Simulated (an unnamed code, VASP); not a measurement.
MoS2 in VASP and in the unnamed code

File INCAR:

```
ALGO = Normal
EDIFF = 1E-6
ENCUT = 520
GGA = PE
ISIF = 2
ISMEAR = 0
IVDW = 12
LASPH = T
LCHARG = F
LREAL = F
LWAVE = F
NBANDS = 49
NELM = 80
PREC = Accurate
SIGMA = 0.05
```

KPOINTS

```
k-points
0
Gamma
  10 10 2
```

The input POSCAR:

```
MoS2
1.0
   -1.5764743774     -2.7305337185      0.0000000000
    1.5764743774     -2.7305337185      0.0000000000
    0.0000000000      0.0000000000     17.8396049492
Mo S
3 6
Direct
    1.0000000000      1.0000000000      0.8403744385
    0.3333333333      0.3333333333      0.1681022665
    0.6666666667      0.6666666667      0.5042383525
    1.0000000000      1.0000000000      0.5918440098
    0.3333333333      0.3333333333      0.9279800957
    0.6666666667      0.6666666667      0.2557079238
    1.0000000000      1.0000000000      0.4165468315
    0.3333333333      0.3333333333      0.7526829174
    0.6666666667      0.6666666667      0.0804107455
```

Input for the unnamed code:

```yaml
crystal:
  lattice:
    - [-1.5764743774, -2.7305337185, 0.0]
    - [1.5764743774, -2.7305337185, 0.0]
    - [0.0, 0.0, 17.8396049492]
  atoms:
    - { symbol: Mo, position: [1.0, 1.0, 0.8403744385] }
    - { symbol: Mo, position: [0.3333333333, 0.3333333333, 0.1681022665] }
    - { symbol: Mo, position: [0.6666666667, 0.6666666667, 0.5042383525] }
    - { symbol: S, position: [1.0, 1.0, 0.5918440098] }
    - { symbol: S, position: [0.3333333333, 0.3333333333, 0.9279800957] }
    - { symbol: S, position: [0.6666666667, 0.6666666667, 0.2557079238] }
    - { symbol: S, position: [1.0, 1.0, 0.4165468315] }
    - { symbol: S, position: [0.3333333333, 0.3333333333, 0.7526829174] }
    - { symbol: S, position: [0.6666666667, 0.6666666667, 0.0804107455] }
basis:
  ecutwfc: 420
kpoints:
  mp_grid: { grid: [10, 10, 2] }
hamiltonian:
  xc: pbe
  dispersion: d3bj
scf:
  occupations: { method: gaussian, width: 0.05 }
output:
  forces: true
  stress: true
  eigenvalues: true
```

Alike in both runs: task single point; functional PBE; dispersion D3(BJ); k mesh 10 × 10 × 2; occupations gaussian, width 0.05 eV; no spin polarisation.

```csv
,VASP,unnamed code
version,VASP 6.6.1,unnamed code
potentials or method,"VASP PAW PBE potentials, release 64 (Mo_sv, S)","scalar-relativistic, plane waves, PAW"
plane-wave cutoff (eV),520,420
valence electrons in the cell,78,78
```

```csv
,VASP,unnamed code,unnamed code less VASP
gap on the k mesh at the Fermi level (eV),0.75,0.73,-0.019
least direct gap on the mesh (eV),1.89,1.88,-0.014
pressure (GPa),0.0,0.2,+0.15
"traceless stress, the component that is largest in VASP (GPa)",0.11,0.15,+0.041
rms of the force components (eV/Å),0.030,0.025,-0.0045
```

Atom by atom the forces differ by 0.007 eV/Å (rms over components).

Run times:

|  | VASP | unnamed code |
| --- | --- | --- |
| wall time | not given | 4 s |
| run on | 1 core | 2 threads |
| processor | Intel Xeon 8259CL | Intel Xeon 6975P-C (Granite Rapids) |
| launch command | `mpirun -np 1 vasp_std > vasp.out` | `dft run input.yaml --threads 2 --pin off --max-ram 5120MiB --backend cpu --events-out ev --progress --plain --runs-dir out` |

Each run was timed once on a shared host, so it is rough. A run may also have computed things that aren't shown. The unnamed code was a development build.
